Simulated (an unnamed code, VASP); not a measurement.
## InSb in VASP and in the unnamed code

```
In Sb
1.0
     0.00000    3.27873    3.27873
     3.27873    0.00000    3.27873
     3.27873    3.27873    0.00000
In Sb
1 1
Direct
  0.00000 0.00000 0.00000
  0.75000 0.75000 0.75000
```

Alike in both runs: functional r2SCAN; k mesh 14 × 14 × 14; occupations gaussian, width 0.1 eV; no spin polarisation.

The unnamed code relaxed the structure, and its values are those at the end. VASP's run is a single point on that final structure, the one shown.

```csv
,VASP,unnamed code
version,VASP 6.6.1,unnamed code
potentials or method,"VASP PAW PBE potentials, release 64 (In_d, Sb)","scalar-relativistic, plane waves, PAW"
plane-wave cutoff (eV),520,600
valence electrons in the cell,18,28
```

|  | VASP | unnamed code | unnamed code less VASP |
| --- | --- | --- | --- |
| gap on the k mesh at the Fermi level (eV) | none | none | - |
| pressure (GPa) | 0.0 | 0.0 | +0.04 |

VASP's potentials were made for PBE, not for r2SCAN. A gap of «none» marks a metal or a gap that the smearing closes. VASP's potentials hold 18 valence electrons a cell and the unnamed code's 28, so a difference there can come from the potentials and not from the codes.

Neither program's run includes spin-orbit coupling.

Time and hardware:

|  | VASP | unnamed code |
| --- | --- | --- |
| wall time | not given | 48 s |
| run on | 1 core | 4 threads |
| processor | AMD EPYC 9R14 (Zen 4) | Arm Neoverse V2 |
| launch command | `mpirun -np 1 vasp_std > vasp.out` | `dft run input.yaml --threads 4 --pin off --max-ram 10240MiB --backend cpu --events-out ev --progress --plain --runs-dir out` |

Each time is that of a single run on a shared host, so it is rough. The unnamed code's time covers its whole relaxation, of 5 steps. The unnamed code was a development build. These times show the scale of the cost.
